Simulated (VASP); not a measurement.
Write the native input for VASP 6.6.1 that does the following.

| Quantity | Value |
| --- | --- |
| Task | single point |
| Functional | PBE |
| Potentials or basis | VASP PAW PBE potentials, release 64 (Cd, Se) |
| Cutoff | 500 eV |
| k mesh | 4 × 4 × 2 |
| Occupations | gaussian, width 0.1 eV |
| Spin | no spin polarisation |
| Dipole correction | no |
| Further INCAR settings | ALGO = Normal; EDIFF = 1e-06; NBANDS = 35 |

The structure of Cd4Se lies in POSCAR:

```
Cd4Se
1.0
    4.3263075796      0.0000000000      0.0000000000
    0.0000000000      4.3263075796      0.0000000000
    0.0000000000      0.0000000000      7.5735059339
Cd Se
4 1
Direct
    0.5000000000      0.0000000000      0.7827036380
    0.0000000000      0.5000000000      0.2172963620
    0.0000000000      0.0000000000      0.5000000000
    0.5000000000      0.5000000000      0.5000000000
    0.0000000000      0.0000000000      0.0000000000
```

One way to write it, as run:

INCAR

```
SYSTEM = Cd4Se
  ALGO = Normal
  EDIFF = 1E-6
  ENCUT = 500
  GGA = PE
  GGA_COMPAT = .False.
  ISIF = 2
  ISMEAR = 0
  LASPH = .True.
  LCHARG = .True.
  LELF = .True.
  LREAL = .False.
  LVHAR = .True.
  LWAVE = .False.
  NBANDS = 35
  NELM = 120
  PREC = Accurate
  SIGMA = 0.1
```

KPOINTS

```
k-points
0
Gamma
  4 4 2
  0 0 0
```

Potentials or basis: VASP PAW PBE potentials, release 64 (Cd, Se).

Launch:

```bash
$ cat potpaw_PBE.64/Cd/POTCAR potpaw_PBE.64/Se/POTCAR > POTCAR
$ mpirun -np 1 vasp_std > vasp.out
```

It gave:

- Pressure: 0.1 GPa
- Largest force: 0.027 eV/Å
- Band gap on the k mesh: zero (bands 27 and 28 overlap by 3.20 eV)

Caveat: the k points lie up to 0.41 Å⁻¹ apart, too coarse for converged energies and pressures of a metal.

Run time: 37 s on 1 thread of Intel Xeon 8481C, on a shared host, peak memory 0.24 GiB.
